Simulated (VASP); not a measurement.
Nb: single point with LDA

The system is Nb.

```
CELL_PARAMETERS angstrom
-1.62383 1.62383 1.62383
1.62383 -1.62383 1.62383
1.62383 1.62383 -1.62383
ATOMIC_POSITIONS crystal
Nb 0.00000 0.00000 0.00000
```

| Property | Result |
| --- | --- |
| Program | VASP 6.6.1 |
| Task | single point |
| Functional | LDA |
| Potentials or basis | VASP PAW LDA potentials, release 64 (Nb_sv) |
| Cutoff | 500 eV |
| k mesh | 18 × 18 × 18 |
| Occupations | gaussian, width 0.1 eV |
| Spin | no spin polarisation |

```yaml
Pressure: -0.2 GPa
Band_gap_on_the_k_mesh: zero (an odd number of electrons rules out a gap without spin polarisation)
```

Levels at points of the mesh, in eV from the Fermi level:
```
           k point  band 3  band 4  band 5  band 6  band 7  band 8  band 9  band 10
(0.00, 0.00, 0.00)  -29.34  -29.34   -6.00    0.32    0.32    0.32    3.40     3.40
(0.50, 0.00, 0.00)  -29.84  -29.36   -3.94   -1.83    2.61    3.47    4.19     6.82
(0.50, 0.50, 0.50)  -30.43  -30.43   -4.04   -4.04    5.97    5.97    5.97     9.52
```

Run time: 26 s on 1 thread of Intel(R) Xeon(R) Processor (Emerald Rapids), with other jobs on the host, peak memory 0.16 GiB.
